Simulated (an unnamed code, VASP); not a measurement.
## Hf2Si: VASP beside the unnamed code

```
Hf Si
1.0
    -3.25584    3.26711    2.58180
     3.26967   -3.30366    2.64569
     3.22887    3.27669   -2.62815
Hf Si
4 2
Cartesian
  1.0092 2.2388 2.5590
  2.1948 -1.0415 2.6239
  2.2050 1.0141 0.0236
  1.0171 4.2208 -0.0305
  0.0603 0.0105 3.9473
  -0.0401 -0.0213 1.3531
```

Change from the starting cell: kmesh displaced: [1, 1, 1] Gamma-centred.

Alike in both runs: task single point; functional PBEsol; k mesh 1 × 1 × 1; occupations gaussian, width 0.1 eV; no spin polarisation.

|  | VASP | unnamed code |
| --- | --- | --- |
| version | VASP 6.6.1 | unnamed code |
| potentials or method | VASP PAW PBE potentials, release 64 (Hf_pv, Si), cutoff 520 eV | scalar-relativistic, plane waves, PAW |
| valence electrons in the cell | 48 | 112 |

```tsv
	VASP	unnamed code	unnamed code less VASP
gap on the k mesh at the Fermi level (eV)	2.29	2.30	+0.010
least direct gap on the mesh (eV)	2.29	2.30	+0.010
pressure (GPa)	-3.3	-3.2	+0.08
traceless stress, the component that is largest in VASP (GPa)	3.39	3.39	+0.001
rms of the force components (eV/Å)	0.912	0.910	-0.0025
```

VASP's potentials were made for PBE, not for PBEsol. Atom by atom the forces differ by 0.005 eV/Å (rms over components). VASP's potentials hold 48 valence electrons a cell and the unnamed code's 112, so a difference there can come from the potentials and not from the codes.

The k mesh is coarse, so the values compare programs but aren't converged. Spin-orbit coupling is off throughout.

Time and hardware:

- unnamed code: 3 s of wall time on 1 thread of an Intel Xeon at 2.5 GHz (Skylake/Cascade Lake), started by `dft run input.yaml --threads 1 --pin off --max-ram 2560MiB --backend cpu --events-out ev --progress --plain --runs-dir out`.

Each time is that of a single run on a host shared with other jobs, which can slow it. A time includes anything else that the run computed. The unnamed code was a development build.
